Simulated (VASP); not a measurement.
A run of VASP 6.6.1 is set up as follows.

Contents of INCAR:

```
SYSTEM = BN
PREC = Accurate
ENCUT = 600
EDIFF = 1E-8
ISMEAR = 0
SIGMA = 0.01
LREAL = .False.
LASPH = .True.
NELM = 120
ALGO = Normal
ISIF = 2
LWAVE = .False.
LCHARG = .False.
GGA = CA
IBRION = 8
NSW = 1
GGA_COMPAT = .False.
```

Contents of KPOINTS:

```
regular mesh
0
Gamma
  10 10 10
  0 0 0
```

POSCAR

```
BN
1.0
    0.0000000000      1.8254981937      1.8254981937
    1.8254981937      0.0000000000      1.8254981937
    1.8254981937      1.8254981937      0.0000000000
B N
1 1
Direct
    0.0000000000      0.0000000000      0.0000000000
    0.2500000000      0.2500000000      0.2500000000
```

Potentials or basis: VASP PAW LDA potentials, release 64 (B, N).

The run is started by

```bash
$ cat potpaw_LDA.64/B/POTCAR potpaw_LDA.64/N/POTCAR > POTCAR
$ mpirun -np 1 vasp_std > vasp.out
```

Task: Estimate the highest phonon frequency at Γ, LO-TO splitting left out.

Result: 996 cm⁻¹.

Phonon frequencies in cm⁻¹ (negative: imaginary):
```tsv
q point	frequencies
(0.000, 0.000, 0.000)	0 0 0 996 996 996
```

Caveat: the cell stands under pressure or tension, which shifts response properties.

Run time: the LDA phonon run behind this needed 36 s of wall time on one MPI rank of Intel Xeon 8481C. The host was shared, so the time is rough.
